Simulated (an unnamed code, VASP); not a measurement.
**Two plane-wave programs on HgTe**

Contents of POSCAR:

```
HgTe
1.0
    4.6554375016      0.0000000000      0.0000000000
   -2.3277187508      4.0317271421      0.0000000000
    0.0000000000      0.0000000000     10.4231886400
Hg Te
3 3
Direct
    0.3161415300      0.3161415300      0.0000000000
    0.0000000000      0.6838584700      0.6666666700
    0.6838584700      0.0000000000      0.3333333300
    0.4855709500      0.4855709500      0.5000000000
    0.0000000000      0.5144290500      0.1666666700
    0.5144290500      0.0000000000      0.8333333300
```

Contents of INCAR.step1:

```
PREC = Accurate ; ENCUT = 520
ISMEAR = 0 ; SIGMA = 0.02
LREAL = False ; LASPH = True
NELM = 100 ; NBANDS = 36
GGA = PE ; ALGO = Normal
EDIFF = 1E-4 ; LWAVE = True
LCHARG = False
```

File INCAR.step2:

```
PREC = Accurate ; ENCUT = 520
EDIFF = 1E-6 ; ISMEAR = 0
SIGMA = 0.02 ; LREAL = False
LASPH = True ; NELM = 100
ALGO = Normal ; ISIF = 2
LWAVE = False ; LCHARG = False
METAGGA = R2SCAN ; LMIXTAU = True
NBANDS = 36 ; ISTART = 1
```

File KPOINTS:

```
Automatic mesh
0
Gamma
  6 6 4
```

Input for the unnamed code:

```yaml
crystal:
  lattice:
    - [4.6554375016, 0.0, 0.0]
    - [-2.3277187508, 4.0317271421, 0.0]
    - [0.0, 0.0, 10.42318864]
  atoms:
    - { symbol: Hg, position: [0.31614153, 0.31614153, 0.0] }
    - { symbol: Hg, position: [0.0, 0.68385847, 0.66666667] }
    - { symbol: Hg, position: [0.68385847, 0.0, 0.33333333] }
    - { symbol: Te, position: [0.48557095, 0.48557095, 0.5] }
    - { symbol: Te, position: [0.0, 0.51442905, 0.16666667] }
    - { symbol: Te, position: [0.51442905, 0.0, 0.83333333] }
basis:
  ecutwfc: 500
kpoints:
  mp_grid: { grid: [6, 6, 4] }
hamiltonian:
  xc: r2scan
scf:
  occupations: { method: gaussian, width: 0.02 }
output:
  forces: true
  stress: true
  eigenvalues: true
  populations: true
  write_density: true
  write_potential: true
  elf: true
  volumetric_format: npy
```

Alike in both runs: task single point; functional r2SCAN; k mesh 6 × 6 × 4; occupations gaussian, width 0.02 eV; no spin polarisation.

|  | VASP | unnamed code |
| --- | --- | --- |
| version | VASP 6.6.1 | unnamed code |
| potentials or method | VASP PAW PBE potentials, release 64 (Hg, Te), cutoff 520 eV | scalar-relativistic, plane waves, PAW |
| valence electrons in the cell | 54 | 108 |

The unnamed code gave:

* gap on the k mesh at the Fermi level (eV): 0.87
* least direct gap on the mesh (eV): 1.05
* pressure (GPa): -0.2
* traceless stress, the component that is largest in VASP (GPa): -0.11
* rms of the force components (eV/Å): 0.014

Problem. Which values does VASP return?

Solution. gap on the k mesh at the Fermi level (eV): 0.85; least direct gap on the mesh (eV): 1.03; pressure (GPa): 0.0; traceless stress, the component that is largest in VASP (GPa): -0.09; rms of the force components (eV/Å): 0.002.

VASP's potentials were made for PBE, not for r2SCAN. Atom by atom the forces differ by 0.014 eV/Å (rms over components). With one functional, cell and mesh, what is left measures potentials, basis and numerics. VASP's potentials hold 54 valence electrons a cell and the unnamed code's 108, so a difference there can come from the potentials and not from the codes.

Neither program's run includes spin-orbit coupling.

How long it took:

|  | unnamed code | VASP |
| --- | --- | --- |
| wall time | 47 s | not given |
| run on | 1 thread | 1 core |
| processor | virtual AMD Turin (Zen 5) | Intel Xeon Platinum 8259CL (Skylake/Cascade Lake) |
| launch command | `dft run input.yaml --threads 1 --pin off --max-ram 2560MiB --backend cpu --events-out ev --progress --plain --runs-dir out` | `mpirun -np 1 vasp_std > vasp.out` |

Each time is that of a single run on a shared host, so it is rough. A run may also have computed things that aren't shown. The unnamed code was a development build.
